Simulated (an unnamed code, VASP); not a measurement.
Al2Cu in VASP and in the unnamed code

```
CELL_PARAMETERS angstrom
4.10518 0.00000 0.00000
0.00000 4.10518 0.00000
0.00000 0.00000 2.89131
ATOMIC_POSITIONS crystal
Al 0.50000 0.00000 0.50000
Al 0.00000 0.50000 0.50000
Cu 0.00000 0.00000 0.00000
```

Alike in both runs: task single point; functional PBE; k mesh 10 × 10 × 14; occupations fermi-dirac, width 0.3 eV; no spin polarisation.

```csv
,VASP,unnamed code
version,VASP 6.6.1,unnamed code
potentials or method,"VASP PAW PBE potentials, release 64 (Al, Cu)","scalar-relativistic, plane waves, PAW"
plane-wave cutoff (eV),520,420
valence electrons in the cell,17,25
```

The unnamed code gave:

* gap on the k mesh at the Fermi level (eV): none
* pressure (GPa): 1.2
* traceless stress, the component that is largest in VASP (GPa): -0.65

Problem. What did VASP give for the same quantities?

Solution. gap on the k mesh at the Fermi level (eV): none; pressure (GPa): 1.3; traceless stress, the component that is largest in VASP (GPa): -0.65.

A gap of «none» marks a metal or a gap that the smearing closes. With one functional, cell and mesh, what is left measures potentials, basis and numerics. VASP's potentials hold 17 valence electrons a cell and the unnamed code's 25, so a difference there can come from the potentials and not from the codes.

Cost of the runs:

- unnamed code: 16 s of wall time on 1 thread of an AMD EPYC (Zen 3), started by `dft run input.yaml --threads 1 --pin off --max-ram 2560MiB --backend cpu --events-out ev --progress --plain --runs-dir out`.

Each time is that of a single run on a host shared with other jobs, which can slow it. A run may also have computed things that aren't shown. The unnamed code was a development build.
